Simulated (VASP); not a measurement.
AlIn3As4:

```
Al In As
1.0
     4.04806    0.00000    0.00000
     0.00000    4.04806    0.00000
     0.00000    0.00000   11.44965
Al In As
1 3 4
Direct
  0.50000 0.50000 0.50000
  0.00000 0.00000 0.75000
  0.50000 0.50000 0.00000
  0.00000 0.00000 0.25000
  0.50000 0.00000 0.12500
  0.00000 0.50000 0.37500
  0.50000 0.00000 0.62500
  0.00000 0.50000 0.87500
```

- Program: VASP 6.6.1
- Task: relaxation of cell and atoms
- Functional: PBE
- Potentials or basis: VASP PAW PBE potentials, release 64 (Al, In_d, As)
- Cutoff: 600 eV
- k mesh: 4 × 4 × 2
- Occupations: gaussian, width 0.1 eV
- Spin: no spin polarisation

At the start: pressure 14.9 GPa; volume 23.45 Å³/atom.

**Question.** How do energy, volume and symmetry change on relaxing?

**Answer.** Over 10 steps the energy falls by 215.5 meV/atom and the volume is 28.00 Å³/atom (+19.4 %); space group P-4m2 (No. 115, to 0.1 Å) before and after.

The path:
| step | energy change (eV) | largest force (eV/Å) | pressure (GPa) | volume (Å³) |
| --- | --- | --- | --- | --- |
| 1 | 0.0000 | 1.8822 | 14.88 | 187.62 |
| 2 | -1.1868 | 0.3376 | -4.64 | 253.18 |
| 3 | -1.6035 | 0.6252 | -0.19 | 226.41 |
| 4 | -1.6034 | 0.6091 | -0.35 | 227.24 |
| 5 | -1.6435 | 0.4272 | -0.26 | 226.39 |
| 6 | -1.6954 | 0.2910 | 0.16 | 223.85 |
| 7 | -1.7140 | 0.1886 | -0.06 | 224.71 |
| 8 | -1.7213 | 0.1261 | -0.29 | 225.70 |
| 9 | -1.7232 | 0.0276 | 0.29 | 222.99 |
| 10 | -1.7243 | 0.0390 | 0.08 | 224.00 |

Final structure:
```
CELL_PARAMETERS angstrom
4.31528 0.00000 0.00000
0.00000 4.31528 0.00000
0.00000 0.00000 12.02900
ATOMIC_POSITIONS crystal
Al 0.50000 0.50000 0.50000
In 0.00000 0.00000 0.73998
In 0.50000 0.50000 0.00000
In 0.00000 0.00000 0.26002
As 0.50000 0.00000 0.12967
As 0.00000 0.50000 0.39098
As 0.50000 0.00000 0.60902
As 0.00000 0.50000 0.87033
```

Caveat: the k points lie up to 0.36 Å⁻¹ apart in the final cell; the volume moved by over 15 % at a fixed basis, so the end points are rough.

Run time: the PBE cell relaxation behind this (8 atoms in its input) took 7.4 min (wall time) on one MPI rank of Intel Xeon 6975P-C (Granite Rapids). Launch command: `mpirun -np 1 vasp_std > vasp.out`. The host was shared, so the time is rough.
